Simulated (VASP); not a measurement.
# TaS2 in VASP: single point with revPBE+D3(BJ)

Aim: the single point of TaS2 with revPBE+D3(BJ).

All numbers are computed with VASP 6.6.1; they aren't measurements. Logs are shortened: lines on timing, memory, paths and dates and some standing lists are left out, and cuts for length are marked.

## Step 1: The cell of the first run

The cell holds a slab with vacuum, 3 atoms: a = 3.295 Å, b = 3.295 Å, c = 25.920 Å, α = 90.00°, β = 90.00°, γ = 120.00°.

## Step 2: Single point, revPBE+D3(BJ)

INCAR reads:

```
SYSTEM = TaS2
  PREC = Accurate
  ENCUT = 400
  EDIFF = 1E-6
  ISMEAR = 0
  SIGMA = 0.04
  LREAL = .False.
  LASPH = .True.
  NELM = 120
  ALGO = Normal
  ISIF = 2
  LWAVE = .False.
  LCHARG = .False.
  LDIPOL = .True.
  IDIPOL = 3
  DIPOL = 0.5 0.5 0.364
  GGA = RE
  IVDW = 12
  NBANDS = 18
  GGA_COMPAT = .False.
  NELMDL = -8
```

KPOINTS reads:

```
regular mesh
0
Gamma
  12 12 1
  0 0 0
```

POSCAR reads:

```
TaS2
1.0
    3.2946163372      0.0000000000      0.0000000000
   -1.6473081686      2.8532214437      0.0000000000
    0.0000000000      0.0000000000     25.9200000000
S Ta
2 1
Direct
    0.6666666667      0.3333333333      0.3035800702
    0.6666666667      0.3333333333      0.4247905777
    0.3333333333      0.6666666667      0.3644217562
```

Potentials or basis: VASP PAW PBE potentials, release 64 (S, Ta_pv).

Started as:

```bash
> cat potpaw_PBE.64/S/POTCAR potpaw_PBE.64/Ta_pv/POTCAR > POTCAR
> mpirun -np 1 vasp_std > vasp.out
```

OUTCAR:

```text
SYSTEM = TaS2
   PREC = Accurate
   ENCUT = 400
   EDIFF = 1E-6
   ISMEAR = 0
   LREAL = .False.
   LASPH = .True.
   NELM = 120
   ISIF = 2
   GGA = RE
   IVDW = 12
   NELMDL = -8
 IVDW          = 12

 ion  position               nearest neighbor table
   1  0.667  0.333  0.304-   3 2.47   3 2.47   3 2.47
   2  0.667  0.333  0.425-   3 2.46   3 2.46   3 2.46
   3  0.333  0.667  0.364-   2 2.46   2 2.46   2 2.46   1 2.47   1 2.47   1 2.47

  LATTYP: Found a hexagonal cell.
 ALAT       =     3.2946163372
 C/A-ratio  =     7.8673804010

  Lattice vectors:

 A1 = (   3.2946163372,   0.0000000000,   0.0000000000)
 A2 = (  -1.6473081686,   2.8532214437,   0.0000000000)
 A3 = (   0.0000000000,   0.0000000000,  25.9200000000)

Analysis of symmetry for initial positions (statically):
=====================================================================
 Subroutine PRICEL returns:
 Original cell was already a primitive cell.

 Routine SETGRP: Setting up the symmetry group for a
 hexagonal supercell.

 Subroutine GETGRP returns: Found  6 space group operations
 (whereof  6 operations were pure point group operations)
 out of a pool of 24 trial point group operations.

The static configuration has the point symmetry C_3v.

Analysis of symmetry for dynamics (positions and initial velocities):
=====================================================================
 Subroutine PRICEL returns:
 Original cell was already a primitive cell.

 Routine SETGRP: Setting up the symmetry group for a
 hexagonal supercell.

 Subroutine GETGRP returns: Found  6 space group operations
 (whereof  6 operations were pure point group operations)
 out of a pool of 24 trial point group operations.

The dynamic configuration has the point symmetry C_3v.

 Subroutine INISYM returns: Found  6 space group operations
 (whereof  6 operations are pure point group operations),
 and found     1 'primitive' translations

----------------------------------------------------------------------------------------

                                     Primitive cell

  volume of cell :     243.6550

  direct lattice vectors                    reciprocal lattice vectors
     3.294616337  0.000000000  0.000000000     0.303525478  0.175240517  0.000000000
    -1.647308169  2.853221444  0.000000000     0.000000000  0.350481033  0.000000000
     0.000000000  0.000000000 25.920000000     0.000000000  0.000000000  0.038580247

  length of vectors
     3.294616337  3.294616337 25.920000000     0.350481033  0.350481033  0.038580247

  position of ions in fractional coordinates (direct lattice)
     0.666666667  0.333333333  0.303580070
     0.666666667  0.333333333  0.424790578
     0.333333333  0.666666667  0.364421756

  ion indices of the primitive-cell ions
   primitive index   ion index
                 1           1
                 2           2
                 3           3

----------------------------------------------------------------------------------------

 KPOINTS: regular mesh

Automatic generation of k-mesh.
 Grid dimensions read from file:
 generate k-points for:   12   12    1

 Generating k-lattice:

  Cartesian coordinates                     Fractional coordinates (reciprocal lattice)
     0.025293790  0.014603376  0.000000000     0.083333333 -0.000000000  0.000000000
     0.000000000  0.029206753  0.000000000     0.000000000  0.083333333  0.000000000
     0.000000000  0.000000000  0.038580247     0.000000000  0.000000000  1.000000000

  Length of vectors
     0.029206753  0.029206753  0.038580247

  Shift w.r.t. Gamma in fractional coordinates (k-lattice)
     0.000000000  0.000000000  0.000000000

 Subroutine IBZKPT returns following result:
 ===========================================

 Found     19 irreducible k-points:

 Following reciprocal coordinates:
            Coordinates               Weight
  0.000000  0.000000  0.000000      1.000000
  0.083333  0.000000  0.000000      6.000000
  0.166667  0.000000  0.000000      6.000000
  0.250000  0.000000  0.000000      6.000000
  0.333333  0.000000  0.000000      6.000000
  0.416667  0.000000  0.000000      6.000000
[... 11 lines left out ...]
  0.333333  0.250000  0.000000     12.000000
  0.333333  0.333333  0.000000      2.000000
   k-points           NKPTS =     19   k-points in BZ     NKDIM =     19   number of bands    NBANDS=     18
   number of dos      NEDOS =    301   number of ions     NIONS =      3
   total plane-waves  NPLWV = 103680
   dimension x,y,z NGX =    24 NGY =   24 NGZ =  180
   dimension x,y,z NGXF=    48 NGYF=   48 NGZF=  360
   ions per type =               2   1
   NGX,Y,Z   is equivalent  to a cutoff of  12.11, 12.11, 11.54 a.u.
   NGXF,Y,Z  is equivalent  to a cutoff of  24.22, 24.22, 23.09 a.u.
 SYSTEM =  TaS2
   PREC   = accura    normal or accurate (medium, high low for compatibility)
   ISTART =      0    job   : 0-new  1-cont  2-samecut
   ICHARG =      2    charge: 1-file 2-atom 10-const
   ISPIN  =      1    spin polarized calculation?
   LNONCOLLINEAR =      F non collinear calculations
   LSORBIT =      F    spin-orbit coupling
   LASPH  =      T    aspherical Exc in radial PAW
   ENCUT  =  400.0 eV  29.40 Ry    5.42 a.u.   5.37  5.37 42.27*2*pi/ulx,y,z
   NELM   =    120;   NELMIN=  2; NELMDL= -8     # of ELM steps
   EDIFF  = 0.1E-05   stopping-criterion for ELM
   LREAL  =      F    real-space projection
[... 7 lines left out ...]
   TEBEG  =    0.0;   TEEND  =   0.0 temperature during run
   PSTRESS=    0.0 pullay stress
   NELECT =      23.0000    total number of electrons
   NUPDOWN=      -1.0000    fix difference up-down
   EMIN   =  10.00;   EMAX   =-10.00  energy-range for DOS
   EFERMI =   0.00;   METHOD = LEGACY
   ISMEAR =     0;   SIGMA  =   0.04  broadening in eV -4-tet -1-fermi 0-gaus
   EFERMI_NEDOS =   21; number of points for ismear=-14 and -15
   IALGO  =     38    algorithm
   IMIX   =      4    mixing-type and parameters
     AMIX     =   0.40;   BMIX     =  1.00
     AMIX_MAG =   1.60;   BMIX_MAG =  1.00
  volume/ion in A,a.u.               =      81.22       548.09
  Fermi-wavevector in a.u.,A,eV,Ry     =   0.745405  1.408611  7.559787  0.555629
  Thomas-Fermi vector in A             =   1.840984
   LORBIT       =      0    0 simple, 1 ext, 2 COOP (PROOUT), +10 PAW based schemes
   GGA     = RE    functional components
   LHFCALC =     F    Hartree Fock is set to
   AEXX    =    0.0000 exact exchange contribution
   IVDW    =    12    specifies the selected vdW correction
   LEPSILON=     F    determine dielectric tensor
   LRPA    =     F    only Hartree local field effects (RPA)
 non-spin polarized calculation
 Gauss-broadening in eV      SIGMA  =   0.04
  energy-cutoff  :      400.00
  volume of cell :      243.65
 maximum number of plane-waves:      4501
 NGX is ok and might be reduce to    24
   NGX = 11   NGY = 11   NGZ = 85

 number of electron      22.9999993 magnetization

 dipolmoment           0.000000      0.000000     -0.001481 electrons x Angstroem

 Free energy of the ion-electron system (eV)
  ---------------------------------------------------
  ext. energy  EPLUGINS =         0.00000000
  ---------------------------------------------------
  free energy    TOTEN  =       -22.25279048 eV

  energy without entropy =      -22.25156879  energy(sigma->0) =      -22.25217963

 E-fermi :  -3.2809     XC(G=0):  -2.8660

 val. band max:       -3.2825911542   @ k =   0.2500   0.0000   0.0000
 cond. band min:      -3.2110003251   @ k =   0.3333   0.1667   0.0000
 fundamental gap:      0.0715908291
 Fermi energy:        -3.2808912525

 k-point     1 :       0.0000    0.0000    0.0000
  band No.  band energies     occupation
      1     -37.7789      2.00000
      2     -37.6491      2.00000
      3     -37.6491      2.00000
      4     -17.3852      2.00000
      5     -15.8228      2.00000
      6      -8.9593      2.00000
[... 10 lines left out ...]
     17       1.5547      0.00000
     18       2.1611      0.00000

 k-point     2 :       0.0833    0.0000    0.0000
  band No.  band energies     occupation
      1     -37.7746      2.00000
      2     -37.6721      2.00000
      3     -37.6544      2.00000
      4     -17.2832      2.00000
      5     -15.7913      2.00000
      6      -8.8352      2.00000
[... 10 lines left out ...]
     17       1.9523      0.00000
     18       2.2938      0.00000

 k-point     3 :       0.1667    0.0000    0.0000
  band No.  band energies     occupation
      1     -37.7627      2.00000
      2     -37.7345      2.00000
      3     -37.6687      2.00000
      4     -16.9945      2.00000
      5     -15.7021      2.00000
      6      -8.4981      2.00000
[... 10 lines left out ...]
     17       2.5484      0.00000
     18       2.6732      0.00000

 k-point     4 :       0.2500    0.0000    0.0000
  band No.  band energies     occupation
      1     -37.8185      2.00000
      2     -37.7465      2.00000
      3     -37.6882      2.00000
      4     -16.5715      2.00000
      5     -15.5724      2.00000
      6      -8.1401      2.00000
[... 270 lines left out ...]
      4     -15.5903      2.00000
      5     -15.2573      2.00000
      6      -8.3385      2.00000
[... 10 lines left out ...]
     17       3.9458      0.00000
     18       4.8476      0.00000

 k-point    18 :       0.3333    0.2500    0.0000
  band No.  band energies     occupation
      1     -37.9254      2.00000
      2     -37.8235      2.00000
      3     -37.7079      2.00000
      4     -15.3856      2.00000
      5     -15.1864      2.00000
      6      -8.2992      2.00000
[... 10 lines left out ...]
     17       3.5263      0.00000
     18       4.7240      0.00000

 k-point    19 :       0.3333    0.3333    0.0000
  band No.  band energies     occupation
      1     -37.9004      2.00000
      2     -37.8623      2.00000
      3     -37.7057      2.00000
      4     -15.3117      2.00000
      5     -15.1561      2.00000
      6      -8.3065      2.00000
[... 10 lines left out ...]
     17       3.8379      0.00000
     18       4.1120      0.00000

------------------------ aborting loop because EDIFF is reached ----------------------------------------

 vacuum level on the upper side and lower side of the slab       (xc-potential included)        -0.030        -0.002

 Edisp (eV)   -1.72706

 E8    (eV) :    -1.2343

  FORCE on cell =-STRESS in cart. coord.  units (eV):
  Direction    XX          YY          ZZ          XY          YZ          ZX
  --------------------------------------------------------------------------------------
  -------------------------------------------------------------------------------------
  Total       0.19998     0.19998     0.21106     0.00000     0.00000     0.00000
  in kB       1.31497     1.31497     1.38784     0.00000     0.00000     0.00000
  external pressure =        1.34 kB  Pullay stress =        0.00 kB

 VOLUME and BASIS-vectors are now :
 -----------------------------------------------------------------------------
  energy-cutoff  :      400.00
  volume of cell :      243.65
      direct lattice vectors                 reciprocal lattice vectors
     3.294616337  0.000000000  0.000000000     0.303525478  0.175240517  0.000000000
    -1.647308169  2.853221444  0.000000000     0.000000000  0.350481033  0.000000000
     0.000000000  0.000000000 25.920000000     0.000000000  0.000000000  0.038580247

 POSITION                                       TOTAL-FORCE (eV/Angst)
 -----------------------------------------------------------------------------------
      1.64731      0.95107      7.86880        -0.000000      0.000000     -0.001347
      1.64731      0.95107     11.01057        -0.000000     -0.000000      0.151626
     -0.00000      1.90215      9.44581         0.000000     -0.000000     -0.150279
 -----------------------------------------------------------------------------------
    total drift:                               -0.000000      0.000000      0.000020

  FREE ENERGIE OF THE ION-ELECTRON SYSTEM (eV)
  ---------------------------------------------------
  free  energy   TOTEN  =       -23.9798538840 eV

  energy  without entropy=      -23.9786322017  energy(sigma->0) =      -23.97924304

 vacuum level on the upper side and lower side of the slab         2.470         2.499
```

Run time: 2.1 min. Hardware: 1 thread of Intel Xeon (Emerald Rapids), shared host; peak memory 0.33 GiB.

What came out:

| Property | Result |
| --- | --- |
| Free energy | -23.9799 eV |
| Largest force | 0.152 eV/Å |
| Band gap on the k mesh | zero (an odd number of electrons rules out a gap without spin polarisation) |
| Dispersion energy per atom | -0.576 eV |

Forces on the atoms (eV/Å):
```
S    0.000  0.000 -0.001
S    0.000  0.000  0.152
Ta   0.000  0.000 -0.150
```

Levels at points of the mesh, in eV from the Fermi level:
```csv
k point,band 9,band 10,band 11,band 12,band 13,band 14
"(0.00, 0.00, 0.00)",-1.63,-1.21,-1.21,0.96,3.36,3.36
"(0.50, 0.00, 0.00)",-2.88,-1.64,-1.17,-0.28,3.81,4.19
```

Caveat: the PAW data sets were made with another functional, which shifts forces and pressure a little; spin-orbit coupling is left out, which moves the levels of the heavy elements; an odd number of electrons without spin polarisation forces a metal; a magnetic or distorted state may lie lower.

The gap in the log of VASP goes by the Fermi energy; the results here count the filled bands.